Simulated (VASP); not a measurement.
# Mn (Fm-3m) in VASP: a series of runs, part 2 of 2

VASP 6.6.1. The steps go on from the part before.

### Step 3. Single point, HSE06

This run uses another cell than the first one, of 9.86 Å³/atom, 0.920 times its volume.

POSCAR reads:

```
Mn
1.0
    0.0000000000      1.7020304459      1.7020304459
    1.7020304459      0.0000000000      1.7020304459
    1.7020304459      1.7020304459      0.0000000000
Mn
1
Direct
    0.0000000000      0.0000000000      0.0000000000
```

INCAR.step1 reads:

```
SYSTEM = Mn
PREC = Accurate
ENCUT = 520
EDIFF = 1E-5
ISMEAR = -1
SIGMA = 0.1
LREAL = .FALSE.
LASPH = .TRUE.
NELM = 80
ALGO = Normal
ISIF = 2
LWAVE = .TRUE.
LCHARG = .FALSE.
NBANDS = 12
GGA = PE
```

INCAR.step2 reads:

```
SYSTEM = Mn
PREC = Accurate
ENCUT = 520
EDIFF = 1E-6
ISMEAR = -1
SIGMA = 0.1
LREAL = .FALSE.
LASPH = .TRUE.
NELM = 80
ALGO = Normal
ISIF = 2
LWAVE = .FALSE.
LCHARG = .FALSE.
GGA = PE
LHFCALC = .TRUE.
HFSCREEN = 0.2079
PRECFOCK = Normal
NBANDS = 12
ISTART = 1
```

KPOINTS reads:

```
regular mesh
0
G
  6 6 6
  0 0 0
```

Potentials or basis: VASP PAW PBE potentials, release 64 (Mn_pv).

Started as:

```
> cat potpaw_PBE.64/Mn_pv/POTCAR > POTCAR
> cp INCAR.step1 INCAR
> mpirun -np 1 vasp_std > vasp.out
> cp INCAR.step2 INCAR
> mpirun -np 1 vasp_std > vasp.out
```

OUTCAR:

```text
SYSTEM = Mn
   PREC = Accurate
   ENCUT = 520
   EDIFF = 1E-6
   ISMEAR = -1
   LREAL = .FALSE.
   LASPH = .TRUE.
   NELM = 80
   ISIF = 2
   GGA = PE
   LHFCALC = .TRUE.
   HFSCREEN = 0.2079
   PRECFOCK = Normal
   ISTART = 1

 ion  position               nearest neighbor table
   1  0.000  0.000  0.000-

  LATTYP: Found a face centered cubic cell.
 ALAT       =     3.4040608918

  Lattice vectors:

 A1 = (   0.0000000000,   1.7020304459,   1.7020304459)
 A2 = (   1.7020304459,   0.0000000000,   1.7020304459)
 A3 = (   1.7020304459,   1.7020304459,   0.0000000000)

Analysis of symmetry for initial positions (statically):
=====================================================================
 Subroutine PRICEL returns:
 Original cell was already a primitive cell.

 Routine SETGRP: Setting up the symmetry group for a
 face centered cubic supercell.

 Subroutine GETGRP returns: Found 48 space group operations
 (whereof 48 operations were pure point group operations)
 out of a pool of 48 trial point group operations.

The static configuration has the point symmetry O_h .

Analysis of symmetry for dynamics (positions and initial velocities):
=====================================================================
 Subroutine PRICEL returns:
 Original cell was already a primitive cell.

 Routine SETGRP: Setting up the symmetry group for a
 face centered cubic supercell.

 Subroutine GETGRP returns: Found 48 space group operations
 (whereof 48 operations were pure point group operations)
 out of a pool of 48 trial point group operations.

The dynamic configuration has the point symmetry O_h .

 Subroutine INISYM returns: Found 48 space group operations
 (whereof 48 operations are pure point group operations),
 and found     1 'primitive' translations

----------------------------------------------------------------------------------------

                                     Primitive cell

  volume of cell :       9.8613

  direct lattice vectors                    reciprocal lattice vectors
     0.000000000  1.702030446  1.702030446    -0.293766778  0.293766778  0.293766778
     1.702030446  0.000000000  1.702030446     0.293766778 -0.293766778  0.293766778
     1.702030446  1.702030446  0.000000000     0.293766778  0.293766778 -0.293766778

  length of vectors
     2.407034540  2.407034540  2.407034540     0.508818985  0.508818985  0.508818985

  position of ions in fractional coordinates (direct lattice)
     0.000000000  0.000000000  0.000000000

  ion indices of the primitive-cell ions
   primitive index   ion index
                 1           1

----------------------------------------------------------------------------------------

 KPOINTS: regular mesh

Automatic generation of k-mesh.
 Grid dimensions read from file:
 generate k-points for:    6    6    6

 Generating k-lattice:

  Cartesian coordinates                     Fractional coordinates (reciprocal lattice)
    -0.048961130  0.048961130  0.048961130     0.166666667  0.000000000  0.000000000
     0.048961130 -0.048961130  0.048961130     0.000000000  0.166666667  0.000000000
     0.048961130  0.048961130 -0.048961130     0.000000000  0.000000000  0.166666667

  Length of vectors
     0.084803164  0.084803164  0.084803164
[... 32 lines left out ...]
   ions per type =               1
   NGX,Y,Z   is equivalent  to a cutoff of  12.43, 12.43, 12.43 a.u.
   NGXF,Y,Z  is equivalent  to a cutoff of  24.86, 24.86, 24.86 a.u.
 SYSTEM =  Mn
   PREC   = accura    normal or accurate (medium, high low for compatibility)
   ISTART =      1    job   : 0-new  1-cont  2-samecut
   ICHARG =      0    charge: 1-file 2-atom 10-const
   ISPIN  =      1    spin polarized calculation?
   LNONCOLLINEAR =      F non collinear calculations
   LSORBIT =      F    spin-orbit coupling
   LASPH  =      T    aspherical Exc in radial PAW
   ENCUT  =  520.0 eV  38.22 Ry    6.18 a.u.   4.48  4.48  4.48*2*pi/ulx,y,z
   NELM   =     80;   NELMIN=  2; NELMDL=  0     # of ELM steps
   EDIFF  = 0.1E-05   stopping-criterion for ELM
   LREAL  =      F    real-space projection
   EDIFFG = 0.1E-04   stopping-criterion for IOM
   NSW    =      0    number of steps for IOM
   IBRION =     -1    ionic relax: 0-MD 1-quasi-New 2-CG
   NFREE  =      0    steps in history (QN), initial steepest desc. (CG)
   ISIF   =      2    stress and relaxation
   ISYM   =      3    0-nonsym 1-usesym 2-fastsym
   POTIM  = 0.5000    time-step for ionic-motion
   TEBEG  =    0.0;   TEEND  =   0.0 temperature during run
   PSTRESS=    0.0 pullay stress
   NELECT =      13.0000    total number of electrons
   NUPDOWN=      -1.0000    fix difference up-down
   EMIN   =  10.00;   EMAX   =-10.00  energy-range for DOS
   EFERMI =   0.00;   METHOD = LEGACY
   ISMEAR =    -1;   SIGMA  =   0.10  broadening in eV -4-tet -1-fermi 0-gaus
   EFERMI_NEDOS =   21; number of points for ismear=-14 and -15
   IALGO  =     38    algorithm
   IMIX   =      1    mixing-type and parameters
     AMIX     =   0.40;   BMIX     =  1.00
     AMIX_MAG =   1.60;   BMIX_MAG =  1.00
  volume/ion in A,a.u.               =       9.86        66.55
  Fermi-wavevector in a.u.,A,eV,Ry     =   1.795059  3.392169 43.841173  3.222235
  Thomas-Fermi vector in A             =   2.856888
   LORBIT       =      0    0 simple, 1 ext, 2 COOP (PROOUT), +10 PAW based schemes
   GGA     = PE    functional components
   LHFCALC =     T    Hartree Fock is set to
   PRECFOCK=normal    Normal, Fast or Accurate (Low or Medium for compatibility)
   ENCUT4O =  -1.0   cutoff for four orbital integrals eV
   NKREDX  =     1    reduce k-point grid by
   NKREDY  =     1    reduce k-point grid by
   NKREDZ  =     1    reduce k-point grid by
   AEXX    =    0.2500 exact exchange contribution
   HFSCREEN=    0.2079 screening length (either q_TF or 0.3 A-1)
   HFSCREENC=   0.2079 screening length for correlation (either q_TF or 0.3 A-1)
   ENCUTFOCK=  -1.0 apply spherical cutoff to Coloumb kernel
   IVDW    =     0    specifies the selected vdW correction
   LEPSILON=     F    determine dielectric tensor
   LRPA    =     F    only Hartree local field effects (RPA)
 non-spin polarized calculation
  energy-cutoff  :      520.00
  volume of cell :        9.86
 maximum number of plane-waves:       283
 NGX is ok and might be reduce to    18
  NGX = 14; NGY = 14; NGZ = 14

 number of electron      12.9999997 magnetization

 Free energy of the ion-electron system (eV)
  ---------------------------------------------------
  ext. energy  EPLUGINS =         0.00000000
  ---------------------------------------------------
  free energy    TOTEN  =       -10.87338904 eV

  energy without entropy =      -10.85405313  energy(sigma->0) =      -10.86372108

 E-fermi :  11.9136     XC(G=0): -11.7770

 val. band max:       10.9780091410   @ k =   0.5000   0.3333   0.0000
 cond. band min:      11.9415602168   @ k =   0.1667   0.1667   0.0000
 fundamental gap:      0.9635510759
 Fermi energy:        11.9135965613

 k-point     1 :       0.0000    0.0000    0.0000
  band No.  band energies     occupation
      1     -39.8351      2.00000
      2     -39.8351      2.00000
      3     -39.8351      2.00000
      4       1.6653      2.00000
      5       9.3544      2.00000
      6       9.3544      2.00000
      7       9.3544      2.00000
      8      13.0553      0.00002
      9      13.0553      0.00002
     10      34.8191      0.00000
     11      41.4049      0.00000
     12      41.4049      0.00000
[... 211 lines left out ...]
 k-point    16 :      -0.3333    0.5000    0.1667
  band No.  band energies     occupation
      1     -40.7242      2.00000
      2     -40.3951      2.00000
      3     -40.2460      2.00000
      4       6.5912      2.00000
      5       6.9343      2.00000
      6      10.0122      2.00000
      7      13.3092      0.00000
      8      14.0538      0.00000
      9      20.5655      0.00000
     10      26.1224      0.00000
     11      26.1928      0.00000
     12      28.2325      0.00000

------------------------ aborting loop because EDIFF is reached ----------------------------------------

  FORCE on cell =-STRESS in cart. coord.  units (eV):
  Direction    XX          YY          ZZ          XY          YZ          ZX
  --------------------------------------------------------------------------------------
  -------------------------------------------------------------------------------------
  Total        0.7727167      0.7727167      0.7727167     -0.0000000     -0.0000000     -0.0000000
  in kB      125.5448587    125.5448587    125.5448587     -0.0000000     -0.0000000     -0.0000000
  external PRESSURE =     125.5448587 kB  Pullay stress =       0.0000000 kB

 VOLUME and BASIS-vectors are now :
 -----------------------------------------------------------------------------
  energy-cutoff  :      520.00
  volume of cell :        9.86
      direct lattice vectors                 reciprocal lattice vectors
     0.000000000  1.702030446  1.702030446    -0.293766778  0.293766778  0.293766778
     1.702030446  0.000000000  1.702030446     0.293766778 -0.293766778  0.293766778
     1.702030446  1.702030446  0.000000000     0.293766778  0.293766778 -0.293766778

 POSITION                                       TOTAL-FORCE (eV/Angst)
 -----------------------------------------------------------------------------------
      0.00000      0.00000      0.00000         0.000000      0.000000      0.000000
 -----------------------------------------------------------------------------------
    total drift:                                0.000000      0.000000      0.000000

  FREE ENERGIE OF THE ION-ELECTRON SYSTEM (eV)
  ---------------------------------------------------
  free  energy   TOTEN  =       -10.8733890388 eV

  energy  without entropy=      -10.8540531253  energy(sigma->0) =      -10.86372108
```

OUTCAR.step1:

```text
SYSTEM = Mn
   PREC = Accurate
   ENCUT = 520
   EDIFF = 1E-5
   ISMEAR = -1
   LREAL = .FALSE.
[... 447 lines left out ...]
 -----------------------------------------------------------------------------------
      0.00000      0.00000      0.00000         0.000000     -0.000000      0.000000
 -----------------------------------------------------------------------------------
    total drift:                                0.000000     -0.000000      0.000000

  FREE ENERGIE OF THE ION-ELECTRON SYSTEM (eV)
  ---------------------------------------------------
  free  energy   TOTEN  =        -8.8844538994 eV

  energy  without entropy=       -8.8475875881  energy(sigma->0) =       -8.86602074
```

OSZICAR.step1:

```text
N       E                     dE             d eps       ncg     rms          rms(c)
DAV:   1     0.771062448754E+02    0.77106E+02   -0.75729E+03   392   0.142E+03
DAV:   2    -0.903561959467E+01   -0.86142E+02   -0.82692E+02   400   0.317E+02
DAV:   3    -0.104435908529E+02   -0.14080E+01   -0.14040E+01   436   0.460E+01
DAV:   4    -0.104511030193E+02   -0.75122E-02   -0.75120E-02   416   0.337E+00
DAV:   5    -0.104511869036E+02   -0.83884E-04   -0.83887E-04   424   0.351E-01    0.145E+01
DAV:   6    -0.893284565536E+01    0.15183E+01   -0.37120E+00   384   0.407E+01    0.155E+00
DAV:   7    -0.889522918477E+01    0.37616E-01   -0.10925E-01   408   0.620E+00    0.870E-01
DAV:   8    -0.888443689730E+01    0.10792E-01   -0.29755E-03   400   0.822E-01    0.109E-01
DAV:   9    -0.888446604222E+01   -0.29145E-04   -0.37888E-04   396   0.292E-01    0.293E-02
DAV:  10    -0.888445555432E+01    0.10488E-04   -0.27660E-06   240   0.266E-02    0.688E-03
DAV:  11    -0.888445389936E+01    0.16550E-05   -0.12456E-06   196   0.213E-02
   1 F= -.88844539E+01 E0= -.88660207E+01  d E =-.368663E-01
```

It took 9.1 min on 1 thread of AMD EPYC 7R43 (Zen 3), shared host; peak memory 0.18 GiB.

What came out:

```yaml
Free_energy: -10.8734 eV
Pressure: 12.6 GPa
```

Caveat: the k points lie up to 0.53 Å⁻¹ apart; the PAW data sets were made with another functional, which shifts forces and pressure a little; the run has no spin polarisation. Spin polarisation is off, so any magnetic state and its effect on volume and gap are missing.

### Step 4. Single point, HSE06

This run uses another cell than the first one, of 9.86 Å³/atom, 0.920 times its volume.

POSCAR is that of step 3.

INCAR.step1 reads:

```
  ALGO = Normal
  EDIFF = 1E-5
  ENCUT = 520
  GGA = PE
  ISIF = 2
  ISMEAR = -1
  LASPH = True
  LCHARG = False
  LREAL = False
  LWAVE = True
  NBANDS = 12
  NELM = 80
  PREC = Accurate
  SIGMA = 0.1
```

INCAR.step2 reads:

```
  ALGO = Normal
  EDIFF = 1E-7
  ENCUT = 520
  GGA = PE
  HFSCREEN = 0.2079
  ISIF = 2
  ISMEAR = -1
  ISTART = 1
  LASPH = True
  LCHARG = False
  LHFCALC = True
  LREAL = False
  LWAVE = False
  NBANDS = 12
  NELM = 80
  PREC = Accurate
  PRECFOCK = Normal
  SIGMA = 0.1
```

KPOINTS reads:

```
k-points
0
Gamma
  6 6 6
```

Started as:

```
> cat potpaw_PBE.64/Mn_pv/POTCAR > POTCAR
> cp INCAR.step1 INCAR
> mpirun -np 1 vasp_std > vasp.out
> cp INCAR.step2 INCAR
> mpirun -np 1 vasp_std > vasp.out
```

Wall time 12 min (1 thread of AMD EPYC 7R43 (Zen 3), shared host); peak memory 0.18 GiB.

Results (log left out):

| Property | Result |
| --- | --- |
| Free energy | -10.8734 eV |
| Pressure | 12.4 GPa |

Levels at points of the mesh, in eV from the Fermi level:
| k point | band 3 | band 4 | band 5 | band 6 | band 7 | band 8 | band 9 | band 10 |
| --- | --- | --- | --- | --- | --- | --- | --- | --- |
| (0.00, 0.00, 0.00) | -51.75 | -10.25 | -2.56 | -2.56 | -2.56 | 1.14 | 1.14 | 22.91 |
| (0.50, 0.00, 0.00) | -51.90 | -6.53 | -2.23 | -2.23 | 0.10 | 2.19 | 2.19 | 10.79 |
| (0.50, 0.50, 0.00) | -52.14 | -6.42 | -6.03 | 2.10 | 2.10 | 2.72 | 3.89 | 14.60 |

Caveat: the k points lie up to 0.53 Å⁻¹ apart; the PAW data sets were made with another functional, which shifts forces and pressure a little; the run has no spin polarisation. Spin polarisation is off, so any magnetic state and its effect on volume and gap are missing.
